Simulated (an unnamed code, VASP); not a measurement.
# BN in VASP and in the unnamed code

```
B N
1.0
     0.00000    1.79005    1.79005
     1.79005    0.00000    1.79005
     1.79005    1.79005    0.00000
B N
1 1
Cartesian
  0.0000 0.0000 0.0000
  0.8950 0.8950 0.8950
```

Alike in both runs: functional LDA; k mesh 10 × 10 × 10; occupations gaussian, width 0.1 eV; no spin polarisation.

The unnamed code relaxed the structure, and its values are those at the end. VASP's run is a single point on that final structure, the one shown.

|  | VASP | unnamed code |
| --- | --- | --- |
| version | VASP 6.6.1 | unnamed code |
| potentials or method | VASP PAW LDA potentials, release 64 (B_h, N_h) | scalar-relativistic, plane waves, PAW |
| plane-wave cutoff (eV) | 1330 | 420 |
| valence electrons in the cell | 8 | 8 |

```tsv
	VASP	unnamed code	unnamed code less VASP
gap on the k mesh at the Fermi level (eV)	4.38	4.39	+0.007
least direct gap on the mesh (eV)	8.82	8.83	+0.002
pressure (GPa)	0.9	-0.1	-0.95
```

The unnamed code warns that its potentials were made for another functional, while VASP's fit it. LDA's correlation is that of Perdew and Zunger in VASP and of Perdew and Wang (1992) in the unnamed code.

How long it took:

|  | VASP | unnamed code |
| --- | --- | --- |
| wall time | not given | 0.64 s |
| run on | 1 core | 4 threads |
| processor | AMD EPYC 7R43 (Zen 3) | Intel Xeon 6975P-C (Granite Rapids) |
| launch command | `mpirun -np 1 vasp_std > vasp.out` | `dft run input.yaml --threads 4 --pin off --max-ram 10240MiB --backend cpu --events-out ev --progress --plain --runs-dir out` |

Each run was timed once on a host shared with other jobs, which can slow it. The unnamed code's time covers its whole relaxation, of 4 steps. The unnamed code was a development build.
